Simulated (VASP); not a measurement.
# Rh2O (antifluorite type) (Fm-3m) in VASP: notebook

Rh2O (antifluorite type) is run at these levels: PBE; tasks: single point.

Program: VASP 6.6.1. These are calculated values, not measurements. Logs are shortened: lines on timing, memory, paths and dates and some standing lists are left out, and cuts for length are marked.

## Step 1: The cell of the first run

It takes space group Fm-3m (No. 225, cubic). The conventional cell has a = 5.267 Å, b = 5.267 Å, c = 5.267 Å, α = 90.00°, β = 90.00°, γ = 90.00°. Within 3.0 Å of Rh (site symmetry -43m) lie 4 O at 2.28 Å and 6 Rh at 2.63 Å. O (site symmetry m-3m) has 8 Rh at 2.28 Å within 3.0 Å.

## Step 2: Single point, PBE

Input file INCAR:

```
SYSTEM = Rh2O
PREC = Accurate
ENCUT = 520
EDIFF = 1E-6
ISMEAR = -1
SIGMA = 0.06122561905347299
LREAL = .False.
LASPH = .True.
NELM = 60
ALGO = Normal
ISIF = 2
LWAVE = .False.
LCHARG = .False.
GGA = PE
NBANDS = 25
```

Input file KPOINTS:

```
Automatic mesh
0
Gamma
  12 12 12
  0 0 0
```

Input file POSCAR:

```
Rh2O
1.0
    0.0000000000      2.6335462936      2.6335462936
    2.6335462936      0.0000000000      2.6335462936
    2.6335462936      2.6335462936      0.0000000000
Rh O
2 1
Direct
    0.2500000000      0.2500000000      0.2500000000
    0.7500000000      0.7500000000      0.7500000000
    0.0000000000      0.0000000000      0.0000000000
```

Potentials or basis: VASP PAW PBE potentials, release 64 (Rh_pv, O).

The run is started by

```console
$ cat potpaw_PBE.64/Rh_pv/POTCAR potpaw_PBE.64/O/POTCAR > POTCAR
$ mpirun -np 1 vasp_std > vasp.out
```

OUTCAR:

```text
SYSTEM = Rh2O
   PREC = Accurate
   ENCUT = 520
   EDIFF = 1E-6
   ISMEAR = -1
   LREAL = .False.
   LASPH = .True.
   NELM = 60
   ISIF = 2
   GGA = PE

 ion  position               nearest neighbor table
   1  0.250  0.250  0.250-   3 2.28   3 2.28   3 2.28   3 2.28   2 2.63   2 2.63   2 2.63   2 2.63
                             2 2.63   2 2.63
   2  0.750  0.750  0.750-   3 2.28   3 2.28   3 2.28   3 2.28   1 2.63   1 2.63   1 2.63   1 2.63
                             1 2.63   1 2.63
   3  0.000  0.000  0.000-   2 2.28   2 2.28   2 2.28   1 2.28   1 2.28   1 2.28   2 2.28   1 2.28

  LATTYP: Found a face centered cubic cell.
 ALAT       =     5.2670925872

  Lattice vectors:

 A1 = (   0.0000000000,   2.6335462936,   2.6335462936)
 A2 = (   2.6335462936,   0.0000000000,   2.6335462936)
 A3 = (   2.6335462936,   2.6335462936,   0.0000000000)

Analysis of symmetry for initial positions (statically):
=====================================================================
 Subroutine PRICEL returns:
 Original cell was already a primitive cell.

 Routine SETGRP: Setting up the symmetry group for a
 face centered cubic supercell.

 Subroutine GETGRP returns: Found 48 space group operations
 (whereof 48 operations were pure point group operations)
 out of a pool of 48 trial point group operations.

The static configuration has the point symmetry O_h .

Analysis of symmetry for dynamics (positions and initial velocities):
=====================================================================
 Subroutine PRICEL returns:
 Original cell was already a primitive cell.

 Routine SETGRP: Setting up the symmetry group for a
 face centered cubic supercell.

 Subroutine GETGRP returns: Found 48 space group operations
 (whereof 48 operations were pure point group operations)
 out of a pool of 48 trial point group operations.

The dynamic configuration has the point symmetry O_h .

 Subroutine INISYM returns: Found 48 space group operations
 (whereof 48 operations are pure point group operations),
 and found     1 'primitive' translations

----------------------------------------------------------------------------------------

                                     Primitive cell

  volume of cell :      36.5303

  direct lattice vectors                    reciprocal lattice vectors
     0.000000000  2.633546294  2.633546294    -0.189858064  0.189858064  0.189858064
     2.633546294  0.000000000  2.633546294     0.189858064 -0.189858064  0.189858064
     2.633546294  2.633546294  0.000000000     0.189858064  0.189858064 -0.189858064

  length of vectors
     3.724396886  3.724396886  3.724396886     0.328843813  0.328843813  0.328843813

  position of ions in fractional coordinates (direct lattice)
     0.250000000  0.250000000  0.250000000
     0.750000000  0.750000000  0.750000000
     0.000000000  0.000000000  0.000000000

  ion indices of the primitive-cell ions
   primitive index   ion index
                 1           1
                 2           2
                 3           3

----------------------------------------------------------------------------------------

 KPOINTS: Automatic mesh

Automatic generation of k-mesh.
 Grid dimensions read from file:
 generate k-points for:   12   12   12

 Generating k-lattice:

  Cartesian coordinates                     Fractional coordinates (reciprocal lattice)
    -0.015821505  0.015821505  0.015821505     0.083333333  0.000000000  0.000000000
     0.015821505 -0.015821505  0.015821505     0.000000000  0.083333333  0.000000000
     0.015821505  0.015821505 -0.015821505     0.000000000  0.000000000  0.083333333

  Length of vectors
     0.027403651  0.027403651  0.027403651

  Shift w.r.t. Gamma in fractional coordinates (k-lattice)
     0.000000000  0.000000000  0.000000000

 Subroutine IBZKPT returns following result:
 ===========================================

 Found     72 irreducible k-points:

 Following reciprocal coordinates:
            Coordinates               Weight
  0.000000  0.000000  0.000000      1.000000
  0.083333  0.000000  0.000000      8.000000
  0.166667  0.000000  0.000000      8.000000
  0.250000  0.000000  0.000000      8.000000
  0.333333  0.000000  0.000000      8.000000
  0.416667  0.000000  0.000000      8.000000
[... 16 lines left out ...]
  0.500000  0.166667  0.000000     24.000000
 -0.416667  0.166667  0.000000     24.000000
 [... further k-points ...]
   k-points           NKPTS =     72   k-points in BZ     NKDIM =     72   number of bands    NBANDS=     25
   number of dos      NEDOS =    301   number of ions     NIONS =      3
   total plane-waves  NPLWV =  21952
   dimension x,y,z NGX =    28 NGY =   28 NGZ =   28
   dimension x,y,z NGXF=    56 NGYF=   56 NGZF=   56
   ions per type =               2   1
   NGX,Y,Z   is equivalent  to a cutoff of  12.50, 12.50, 12.50 a.u.
   NGXF,Y,Z  is equivalent  to a cutoff of  25.00, 25.00, 25.00 a.u.
 SYSTEM =  Rh2O
   PREC   = accura    normal or accurate (medium, high low for compatibility)
   ISTART =      0    job   : 0-new  1-cont  2-samecut
   ICHARG =      2    charge: 1-file 2-atom 10-const
   ISPIN  =      1    spin polarized calculation?
   LNONCOLLINEAR =      F non collinear calculations
   LSORBIT =      F    spin-orbit coupling
   LASPH  =      T    aspherical Exc in radial PAW
   ENCUT  =  520.0 eV  38.22 Ry    6.18 a.u.   6.92  6.92  6.92*2*pi/ulx,y,z
   NELM   =     60;   NELMIN=  2; NELMDL= -5     # of ELM steps
   EDIFF  = 0.1E-05   stopping-criterion for ELM
   LREAL  =      F    real-space projection
   EDIFFG = 0.1E-04   stopping-criterion for IOM
   NSW    =      0    number of steps for IOM
   IBRION =     -1    ionic relax: 0-MD 1-quasi-New 2-CG
   NFREE  =      0    steps in history (QN), initial steepest desc. (CG)
   ISIF   =      2    stress and relaxation
   ISYM   =      2    0-nonsym 1-usesym 2-fastsym
   POTIM  = 0.5000    time-step for ionic-motion
   TEBEG  =    0.0;   TEEND  =   0.0 temperature during run
   PSTRESS=    0.0 pullay stress
   NELECT =      36.0000    total number of electrons
   NUPDOWN=      -1.0000    fix difference up-down
   EMIN   =  10.00;   EMAX   =-10.00  energy-range for DOS
   EFERMI =   0.00;   METHOD = LEGACY
   ISMEAR =    -1;   SIGMA  =   0.06  broadening in eV -4-tet -1-fermi 0-gaus
   EFERMI_NEDOS =   21; number of points for ismear=-14 and -15
   IALGO  =     38    algorithm
   IMIX   =      4    mixing-type and parameters
     AMIX     =   0.40;   BMIX     =  1.00
     AMIX_MAG =   1.60;   BMIX_MAG =  1.00
  volume/ion in A,a.u.               =      12.18        82.17
  Fermi-wavevector in a.u.,A,eV,Ry     =   1.629139  3.078626 36.111123  2.654093
  Thomas-Fermi vector in A             =   2.721654
   LORBIT       =      0    0 simple, 1 ext, 2 COOP (PROOUT), +10 PAW based schemes
   GGA     = PE    functional components
   LHFCALC =     F    Hartree Fock is set to
   AEXX    =    0.0000 exact exchange contribution
   IVDW    =     0    specifies the selected vdW correction
   LEPSILON=     F    determine dielectric tensor
   LRPA    =     F    only Hartree local field effects (RPA)
 non-spin polarized calculation
  energy-cutoff  :      520.00
  volume of cell :       36.53
 maximum number of plane-waves:      1004
   NGX = 13   NGY = 13   NGZ = 13

 number of electron      36.0000014 magnetization

 Free energy of the ion-electron system (eV)
  ---------------------------------------------------
  ext. energy  EPLUGINS =         0.00000000
  ---------------------------------------------------
  free energy    TOTEN  =       -17.46257561 eV

  energy without entropy =      -17.41477403  energy(sigma->0) =      -17.43867482

 E-fermi :  10.0326     XC(G=0): -13.2263

 val. band max:       10.0304595508   @ k =   0.5000   0.3333   0.0000
 cond. band min:      10.0349128034   @ k =   0.0833   0.0833   0.0000
 fundamental gap:      0.0044532526
 Fermi energy:        10.0325602801

 k-point     1 :       0.0000    0.0000    0.0000
  band No.  band energies     occupation
      1     -36.6114      2.00000
      2     -36.6114      2.00000
      3     -36.6114      2.00000
      4     -36.2325      2.00000
      5     -36.2325      2.00000
      6     -36.2325      2.00000
[... 17 lines left out ...]
     24      19.5641      0.00000
     25      25.6448      0.00000

 k-point     2 :       0.0833    0.0000    0.0000
  band No.  band energies     occupation
      1     -36.6064      2.00000
      2     -36.6054      2.00000
      3     -36.6054      2.00000
      4     -36.2407      2.00000
      5     -36.2394      2.00000
      6     -36.2394      2.00000
[... 17 lines left out ...]
     24      19.8050      0.00000
     25      24.8172      0.00000

 k-point     3 :       0.1667    0.0000    0.0000
  band No.  band energies     occupation
      1     -36.5914      2.00000
      2     -36.5876      2.00000
      3     -36.5876      2.00000
      4     -36.2644      2.00000
      5     -36.2595      2.00000
      6     -36.2595      2.00000
[... 17 lines left out ...]
     24      20.4071      0.00000
     25      24.3046      0.00000

 k-point     4 :       0.2500    0.0000    0.0000
  band No.  band energies     occupation
      1     -36.5668      2.00000
      2     -36.5590      2.00000
      3     -36.5590      2.00000
      4     -36.3007      2.00000
      5     -36.2911      2.00000
      6     -36.2911      2.00000
[... 17 lines left out ...]
     24      21.0903      0.00000
     25      23.9547      0.00000

 k-point     5 :       0.3333    0.0000    0.0000
  band No.  band energies     occupation
      1     -36.5334      2.00000
      2     -36.5214      2.00000
      3     -36.5214      2.00000
      4     -36.3458      2.00000
      5     -36.3319      2.00000
      6     -36.3319      2.00000
[... 17 lines left out ...]
     24      21.5671      0.00000
     25      23.6835      0.00000

 k-point     6 :       0.4167    0.0000    0.0000
  band No.  band energies     occupation
      1     -36.4924      2.00000
      2     -36.4768      2.00000
      3     -36.4768      2.00000
      4     -36.3953      2.00000
      5     -36.3787      2.00000
      6     -36.3787      2.00000
[... 17 lines left out ...]
     24      21.7591      0.00000
     25      23.5093      0.00000
[... 393 lines left out ...]
 k-point    21 :       0.3333    0.1667    0.0000
  band No.  band energies     occupation
      1     -36.6157      2.00000
      2     -36.6128      2.00000
      3     -36.4808      2.00000
      4     -36.3889      2.00000
      5     -36.2428      2.00000
      6     -36.2400      2.00000
[... 17 lines left out ...]
     24      21.0251      0.00000
     25      22.7729      0.00000

 k-point    22 :       0.4167    0.1667    0.0000
  band No.  band energies     occupation
      1     -36.5926      2.00000
      2     -36.5865      2.00000
      3     -36.5362      2.00000
      4     -36.3360      2.00000
      5     -36.2743      2.00000
      6     -36.2688      2.00000
[... 17 lines left out ...]
     24      20.6025      0.00000
     25      23.6616      0.00000

 k-point    23 :       0.5000    0.1667    0.0000
  band No.  band energies     occupation
      1     -36.5840      2.00000
      2     -36.5575      2.00000
      3     -36.5490      2.00000
      4     -36.3161      2.00000
      5     -36.3080      2.00000
      6     -36.2884      2.00000
[... 17 lines left out ...]
     24      20.7856      0.00000
     25      24.0572      0.00000

 k-point    24 :      -0.4167    0.1667    0.0000
  band No.  band energies     occupation
      1     -36.6191      2.00000
      2     -36.5141      2.00000
      3     -36.5026      2.00000
      4     -36.3645      2.00000
      5     -36.3547      2.00000
      6     -36.2496      2.00000
[... 17 lines left out ...]
     24      21.3668      0.00000
     25      24.1444      0.00000

 [... further k-points ...]

------------------------ aborting loop because EDIFF is reached ----------------------------------------

  FORCE on cell =-STRESS in cart. coord.  units (eV):
  Direction    XX          YY          ZZ          XY          YZ          ZX
  --------------------------------------------------------------------------------------
  -------------------------------------------------------------------------------------
  Total        3.0672786      3.0672786      3.0672786      0.0000000      0.0000000      0.0000000
  in kB      134.5274600    134.5274600    134.5274600      0.0000000      0.0000000      0.0000000
  external PRESSURE =     134.5274600 kB  Pullay stress =       0.0000000 kB

 VOLUME and BASIS-vectors are now :
 -----------------------------------------------------------------------------
  energy-cutoff  :      520.00
  volume of cell :       36.53
      direct lattice vectors                 reciprocal lattice vectors
     0.000000000  2.633546294  2.633546294    -0.189858064  0.189858064  0.189858064
     2.633546294  0.000000000  2.633546294     0.189858064 -0.189858064  0.189858064
     2.633546294  2.633546294  0.000000000     0.189858064  0.189858064 -0.189858064

 POSITION                                       TOTAL-FORCE (eV/Angst)
 -----------------------------------------------------------------------------------
      1.31677      1.31677      1.31677         0.000000      0.000000     -0.000000
      3.95032      3.95032      3.95032        -0.000000     -0.000000      0.000000
      0.00000      0.00000      0.00000        -0.000000     -0.000000      0.000000
 -----------------------------------------------------------------------------------
    total drift:                                0.000000      0.000000      0.000000

  FREE ENERGIE OF THE ION-ELECTRON SYSTEM (eV)
  ---------------------------------------------------
  free  energy   TOTEN  =       -17.4625756050 eV

  energy  without entropy=      -17.4147740279  energy(sigma->0) =      -17.43867482
```

Run time: 67 s. Hardware: 1 thread of AMD EPYC 9755, shared host; peak memory 0.16 GiB.

Results:

```
Free energy            : -17.4626 eV
Pressure               : 13.5 GPa
Band gap on the k mesh : zero (bands 18 and 19 overlap by 0.61 eV)
```

Caveat: the cell stands under pressure.

## Step 3: Single point, PBE

This run uses another cell than the first one, of 12.44 Å³/atom.

Input file INCAR:

```
SYSTEM = Rh2O
  PREC = Accurate
  ENCUT = 520
  EDIFF = 1E-6
  ISMEAR = -1
  SIGMA = 0.06122561905347299
  LREAL = .FALSE.
  LASPH = .TRUE.
  NELM = 60
  ALGO = Normal
  ISIF = 2
  LWAVE = .FALSE.
  LCHARG = .FALSE.
  GGA = PE
  NBANDS = 25
```

Input file KPOINTS:

```
regular mesh
0
G
  12 12 12
  0 0 0
```

Input file POSCAR:

```
Rh2O
1.0
    0.0000000000      2.6520930053      2.6520930053
    2.6520930053      0.0000000000      2.6520930053
    2.6520930053      2.6520930053      0.0000000000
Rh O
2 1
Direct
    0.2500000000      0.2500000000      0.2500000000
    0.7500000000      0.7500000000      0.7500000000
    0.0000000000      0.0000000000      0.0000000000
```

Potentials or basis: VASP PAW PBE potentials, release 64 (Rh_pv, O).

The run is started by

```console
$ cat potpaw_PBE.64/Rh_pv/POTCAR potpaw_PBE.64/O/POTCAR > POTCAR
$ mpirun -np 1 vasp_std > vasp.out
```

Run time: 67 s. Hardware: 1 thread of AMD EPYC 9755, shared host; peak memory 0.16 GiB.

It converged, with:

- Free energy: -17.5165 eV
- Pressure: 8.5 GPa
- Band gap on the k mesh: zero (bands 18 and 19 overlap by 0.59 eV)

Levels at points of the mesh, in eV from the Fermi level:
| k point | band 15 | band 16 | band 17 | band 18 | band 19 | band 20 | band 21 | band 22 |
| --- | --- | --- | --- | --- | --- | --- | --- | --- |
| (0.00, 0.00, 0.00) | -0.09 | -0.09 | -0.01 | -0.01 | -0.01 | 1.44 | 1.44 | 9.41 |
| (0.50, 0.00, 0.00) | -2.08 | -1.85 | -1.85 | -1.11 | 0.78 | 0.78 | 1.62 | 3.93 |
| (0.50, 0.50, 0.00) | -1.46 | -0.89 | -0.89 | -0.49 | 0.18 | 1.33 | 3.38 | 6.78 |

Caveat: the cell stands under pressure.

## Step 4: Single point, PBE

This run uses another cell than the first one, of 12.44 Å³/atom.

Input file INCAR:

```
ALGO = Normal ; EDIFF = 1E-6
ENCUT = 520 ; GGA = PE
ISIF = 2 ; ISMEAR = -1
LASPH = T ; LCHARG = F
LREAL = F ; LWAVE = F
NBANDS = 25 ; NELM = 100
PREC = Accurate ; SIGMA = 0.06122561905347299
```

Input file KPOINTS:

```
k-points
0
Gamma
  12 12 12
```

POSCAR is that of step 3.

The run is started by

```console
$ cat potpaw_PBE.64/Rh_pv/POTCAR potpaw_PBE.64/O/POTCAR > POTCAR
$ mpirun -np 1 vasp_std > vasp.out
```

It took 77 s on 1 thread of AMD EPYC 9755, shared host; peak memory 0.16 GiB.

It converged, with:

| Item | Value |
| --- | --- |
| Free energy | -17.5165 eV |
| Pressure | 8.5 GPa |
| Band gap on the k mesh | zero (bands 18 and 19 overlap by 0.59 eV) |

Levels at points of the mesh, in eV from the Fermi level:
```csv
k point,band 14,band 15,band 16,band 17,band 18,band 19,band 20,band 21,band 22,band 23
"(0.00, 0.00, 0.00)",-0.09,-0.09,-0.09,-0.01,-0.01,-0.01,1.44,1.44,9.41,9.41
"(0.50, 0.00, 0.00)",-2.08,-2.08,-1.85,-1.85,-1.11,0.78,0.78,1.62,3.93,11.62
"(0.50, 0.50, 0.00)",-1.46,-1.46,-0.89,-0.89,-0.49,0.18,1.33,3.38,6.78,8.77
```

Caveat: the cell stands under pressure.

## Step 5: Single point, PBE

This run uses another cell than the first one, of 12.69 Å³/atom.

Input file INCAR:

```
SYSTEM = Rh2O
PREC     = Accurate       ! precision mode
ENCUT    = 520            ! plane-wave cutoff, eV
EDIFF    = 1E-7           ! SCF threshold, eV
ISMEAR   = -1             ! smearing method
SIGMA    = 0.06122561905347299 ! smearing width, eV
LREAL    = .FALSE.        ! projectors in reciprocal space
LASPH    = .TRUE.         ! aspherical terms in the spheres
NELM     = 60             ! most SCF steps
ALGO     = Normal         ! electronic algorithm
ISIF     = 2              ! what is computed and relaxed
LWAVE    = .FALSE.        ! write WAVECAR
LCHARG   = .TRUE.         ! write CHGCAR
GGA      = PE             ! functional
LELF     = .TRUE.         ! ELF
LVHAR    = .TRUE.       
NBANDS   = 25             ! bands
```

Input file KPOINTS:

```
regular mesh
0
G
  12 12 12
  0 0 0
```

Input file POSCAR:

```
Rh2O
1.0
    0.0000000000      2.6703838799      2.6703838799
    2.6703838799      0.0000000000      2.6703838799
    2.6703838799      2.6703838799      0.0000000000
Rh O
2 1
Direct
    0.2500000000      0.2500000000      0.2500000000
    0.7500000000      0.7500000000      0.7500000000
    0.0000000000      0.0000000000      0.0000000000
```

The run is started by

```console
$ cat potpaw_PBE.64/Rh_pv/POTCAR potpaw_PBE.64/O/POTCAR > POTCAR
$ mpirun -np 1 vasp_std > vasp.out
```

Run time: 94 s. Hardware: 1 thread of AMD EPYC 9755, shared host; peak memory 0.16 GiB.

Results (log left out):

```yaml
Free_energy: -17.5475 eV
Pressure: 4.0 GPa
Band_gap_on_the_k_mesh: zero (bands 18 and 19 overlap by 0.57 eV)
```

Levels at points of the mesh, in eV from the Fermi level:
| k point | band 14 | band 15 | band 16 | band 17 | band 18 | band 19 | band 20 | band 21 | band 22 | band 23 |
| --- | --- | --- | --- | --- | --- | --- | --- | --- | --- | --- |
| (0.00, 0.00, 0.00) | -0.08 | -0.08 | -0.08 | -0.01 | -0.01 | -0.01 | 1.39 | 1.39 | 9.30 | 9.30 |
| (0.50, 0.00, 0.00) | -2.02 | -2.02 | -1.79 | -1.79 | -1.09 | 0.75 | 0.75 | 1.57 | 3.87 | 11.48 |
| (0.50, 0.50, 0.00) | -1.41 | -1.41 | -0.86 | -0.86 | -0.48 | 0.17 | 1.28 | 3.33 | 6.63 | 8.64 |

Caveat: the cell stands under pressure.

## Step 6: Summary

```csv
cell,gap on the mesh (eV),pressure (GPa)
"a = 3.724 Å, angles 60.0°, 3 atoms",none,13.5
"a = 3.751 Å, angles 60.0°, 3 atoms",none,8.5
"a = 3.776 Å, angles 60.0°, 3 atoms",none,4.0
```

Alike in all rows: task single point; level PBE; potentials or basis VASP PAW PBE potentials, release 64 (Rh_pv, O); no spin polarisation; k mesh 12 × 12 × 12; cutoff (eV) 520; smearing fermi-dirac 0.0612256 eV.

Caveats: the cell stands under pressure.

Total energies depend on the potentials used, so only differences within one code and one set of settings carry meaning.
